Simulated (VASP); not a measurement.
# AcSb in VASP: a series of runs, part 2 of 2

VASP 6.6.1.

## 4. Single point, PBE (51.73 Å³/atom)

This run uses another cell than the first one, of 51.73 Å³/atom.

Input file INCAR:

```
SYSTEM = AcSb
PREC = Accurate
ENCUT = 520
EDIFF = 1E-6
ISMEAR = 0
SIGMA = 0.05
LREAL = .False.
LASPH = .True.
NELM = 100
ALGO = Normal
ISIF = 2
LWAVE = .False.
LCHARG = .False.
GGA = PE
NBANDS = 24
```

Input file KPOINTS:

```
regular mesh
0
Gamma
  8 8 6
  0 0 0
```

Input file POSCAR:

```
AcSb
1.0
    5.9009532680      0.0000000000      0.0000000000
   -2.9504766340      5.1103754367      0.0000000000
    0.0000000000      0.0000000000      6.8616546151
Ac Sb
2 2
Direct
    0.6666666667      0.3333333333      0.0625906560
    0.3333333333      0.6666666667      0.5625906560
    0.6666666667      0.3333333333      0.5626093440
    0.3333333333      0.6666666667      0.0626093440
```

Potentials or basis: VASP PAW PBE potentials, release 64 (Ac, Sb).

Started as:

```
cat potpaw_PBE.64/Ac/POTCAR potpaw_PBE.64/Sb/POTCAR > POTCAR
mpirun -np 1 vasp_std > vasp.out
```

OUTCAR:

```text
SYSTEM = AcSb
   PREC = Accurate
   ENCUT = 520
   EDIFF = 1E-6
   ISMEAR = 0
   LREAL = .False.
   LASPH = .True.
   NELM = 100
   ISIF = 2
   GGA = PE

 ion  position               nearest neighbor table
   1  0.667  0.333  0.063-   4 3.41   4 3.41   4 3.41   3 3.43   3 3.43
   2  0.333  0.667  0.563-   3 3.41   3 3.41   3 3.41   4 3.43   4 3.43
   3  0.667  0.333  0.563-   2 3.41   2 3.41   2 3.41   1 3.43   1 3.43
   4  0.333  0.667  0.063-   1 3.41   1 3.41   1 3.41   2 3.43   2 3.43

  LATTYP: Found a hexagonal cell.
 ALAT       =     5.9009532680
 C/A-ratio  =     1.1628044323

  Lattice vectors:

 A1 = (   5.9009532680,   0.0000000000,   0.0000000000)
 A2 = (  -2.9504766340,   5.1103754367,   0.0000000000)
 A3 = (   0.0000000000,   0.0000000000,   6.8616546151)

Analysis of symmetry for initial positions (statically):
=====================================================================
 Subroutine PRICEL returns:
 Original cell was already a primitive cell.

 Routine SETGRP: Setting up the symmetry group for a
 hexagonal supercell.

 Subroutine GETGRP returns: Found 12 space group operations
 (whereof  6 operations were pure point group operations)
 out of a pool of 24 trial point group operations.

The static configuration has the point symmetry C_3v.
 The point group associated with its full space group is C_6v.

Analysis of symmetry for dynamics (positions and initial velocities):
=====================================================================
 Subroutine PRICEL returns:
 Original cell was already a primitive cell.

 Routine SETGRP: Setting up the symmetry group for a
 hexagonal supercell.

 Subroutine GETGRP returns: Found 12 space group operations
 (whereof  6 operations were pure point group operations)
 out of a pool of 24 trial point group operations.

The dynamic configuration has the point symmetry C_3v.
 The point group associated with its full space group is C_6v.

 Subroutine INISYM returns: Found 12 space group operations
[... 121 lines left out ...]
     AMIX_MAG =   1.60;   BMIX_MAG =  1.00
  volume/ion in A,a.u.               =      51.73       349.09
  Fermi-wavevector in a.u.,A,eV,Ry     =   0.878733  1.660564 10.506031  0.772171
  Thomas-Fermi vector in A             =   1.998860
   LORBIT       =      0    0 simple, 1 ext, 2 COOP (PROOUT), +10 PAW based schemes
   GGA     = PE    functional components
   LHFCALC =     F    Hartree Fock is set to
   AEXX    =    0.0000 exact exchange contribution
   IVDW    =     0    specifies the selected vdW correction
   LEPSILON=     F    determine dielectric tensor
   LRPA    =     F    only Hartree local field effects (RPA)
 non-spin polarized calculation
 Gauss-broadening in eV      SIGMA  =   0.05
  energy-cutoff  :      520.00
  volume of cell :      206.92
 maximum number of plane-waves:      5594
 NGX is ok and might be reduce to    48
   NGX = 21   NGY = 21   NGZ = 25

 number of electron      31.9999998 magnetization

 Free energy of the ion-electron system (eV)
  ---------------------------------------------------
  ext. energy  EPLUGINS =         0.00000000
  ---------------------------------------------------
  free energy    TOTEN  =       -20.23290631 eV

  energy without entropy =      -20.23290592  energy(sigma->0) =      -20.23290611

 E-fermi :   3.6648     XC(G=0):  -7.7571

 val. band max:        3.5423817724   @ k =   0.0000   0.0000   0.0000
 cond. band min:       3.8033136480   @ k =   0.3750   0.2500   0.0000
 fundamental gap:      0.2609318757
 Fermi energy:         3.6647905151

 k-point     1 :       0.0000    0.0000    0.0000
  band No.  band energies     occupation
      1     -32.2682      2.00000
      2     -32.2612      2.00000
      3     -12.0108      2.00000
      4     -11.9890      2.00000
      5     -11.9890      2.00000
      6     -11.9204      2.00000
[... 637 lines left out ...]
     23       6.9238      0.00000
     24       7.0106      0.00000

 [... further k-points ...]

------------------------ aborting loop because EDIFF is reached ----------------------------------------

  FORCE on cell =-STRESS in cart. coord.  units (eV):
  Direction    XX          YY          ZZ          XY          YZ          ZX
  --------------------------------------------------------------------------------------
  -------------------------------------------------------------------------------------
  Total       -2.8468407     -2.8468407     -2.9254329      0.0000000      0.0000000      0.0000000
  in kB      -22.0429602    -22.0429602    -22.6514959      0.0000000      0.0000000      0.0000000
  external PRESSURE =     -22.2458054 kB  Pullay stress =       0.0000000 kB

 VOLUME and BASIS-vectors are now :
 -----------------------------------------------------------------------------
  energy-cutoff  :      520.00
  volume of cell :      206.92
      direct lattice vectors                 reciprocal lattice vectors
     5.900953268  0.000000000  0.000000000     0.169464145  0.097840170  0.000000000
    -2.950476634  5.110375437  0.000000000     0.000000000  0.195680339  0.000000000
     0.000000000  0.000000000  6.861654615     0.000000000  0.000000000  0.145737443

 POSITION                                       TOTAL-FORCE (eV/Angst)
 -----------------------------------------------------------------------------------
      2.95048      1.70346      0.42948        -0.000000     -0.000000      0.000330
     -0.00000      3.40692      3.86030        -0.000000      0.000000      0.000330
      2.95048      1.70346      3.86043         0.000000     -0.000000     -0.000330
     -0.00000      3.40692      0.42960         0.000000     -0.000000     -0.000330
 -----------------------------------------------------------------------------------
    total drift:                                0.000000     -0.000000      0.000268

  FREE ENERGIE OF THE ION-ELECTRON SYSTEM (eV)
  ---------------------------------------------------
  free  energy   TOTEN  =       -20.2329063050 eV

  energy  without entropy=      -20.2329059172  energy(sigma->0) =      -20.23290611
```

stdout:

```text
POSCAR found type information on POSCAR AcSb
 POSCAR found :  2 types and       4 ions
 scaLAPACK will be used
 LDA part: xc-table for (Slater+PW92), standard interpolation
 POSCAR, INCAR and KPOINTS ok, starting setup
 FFT: planning ... GRIDC
 FFT: planning ... GRID_SOFT
 FFT: planning ... GRID
 WAVECAR not read
 entering main loop
```

Run time: 3.7 min. Hardware: 1 thread of Intel Xeon Platinum 8375C at 2.90GHz (Ice Lake), shared host; peak memory 0.48 GiB.

Results:

```yaml
Free_energy: -20.2329 eV
Pressure: -2.2 GPa
Band_gap_on_the_k_mesh: 0.26 eV (least direct gap 0.63 eV)
```

Caveat: spin-orbit coupling is left out, which moves the levels of the heavy elements.

## 5. Summary

| task | cell | cutoff (eV) | gap on the mesh (eV) | pressure (GPa) |
| --- | --- | --- | --- | --- |
| single point | a = 5.758, b = 5.758, c = 6.741 Å, angles 90.0, 90.0, 120.0°, 4 atoms, atomic positions A | 520 | 0.16 | -0.2 |
| relaxation of shape and atoms at fixed volume | relaxed from a = 5.736, b = 5.736, c = 6.793 Å, angles 90.0, 90.0, 120.0°, 4 atoms, atomic positions B | 600 | 0.16 | -0.2 |
| single point | a = 5.901, b = 5.901, c = 6.862 Å, angles 90.0, 90.0, 120.0°, 4 atoms, atomic positions C | 520 | 0.26 | -2.2 |

Alike in all rows: level PBE; potentials or basis VASP PAW PBE potentials, release 64 (Ac, Sb); no spin polarisation; k mesh 8 × 8 × 6; smearing gaussian 0.05 eV.

Caveats: spin-orbit coupling is left out, which moves the levels of the heavy elements.

Absolute energies hang on the potentials; compare differences alone.
